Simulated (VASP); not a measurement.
Runs of VASP 6.6.1 on Ta. The structure is that of space group Im-3m (No. 229), or close to it. The cells are those of the table. 

```tsv
task	level	cell	gap on the mesh (eV)	pressure (GPa)	relaxed volume (Å³/atom)
relaxation of cell and atoms	RPBE	relaxed from a = 2.860 Å, angles 109.5°, 1 atom	none	0.0	(a)
relaxation of cell and atoms	PBE+D4	relaxed from a = 2.860 Å, angles 109.5°, 1 atom	none	0.0	18.09
single point	PBE+D4	a = 2.864 Å, angles 109.5°, 1 atom	none	0.1	-
single point	revPBE+D3(BJ)	a = 2.838 Å, angles 109.5°, 1 atom	none	0.1	-
```

Alike in all rows: potentials or basis VASP PAW PBE potentials, release 64 (Ta_pv); no spin polarisation; k mesh 13 × 13 × 13; cutoff (eV) 500; smearing fermi-dirac 0.15 eV.

Estimate the missing entries.

(a) 18.66.

Caveats: spin-orbit coupling is left out, which moves the levels of the heavy elements; the PAW data sets were made with another functional, which shifts forces and pressure a little (at least some runs); the dispersion term is far too large for a dense solid, which distorts pressure and volume (at least some runs).

A k mesh can miss the band edges, and the runs leave out spin-orbit coupling on Ta.

A gap of «none» marks levels without a gap at the run's occupations.

Wall-clock times: revPBE+D3(BJ) single point, 10 s; PBE+D4 single point, 11 s; PBE+D4 cell relaxation, 17 s; RPBE cell relaxation, 30 s. They ran on one MPI rank of Intel Xeon 8481C. Launch command: `mpirun -np 1 vasp_std > vasp.out`. This isn't a like-for-like benchmark. The hosts were shared with other jobs, which can slow a run.
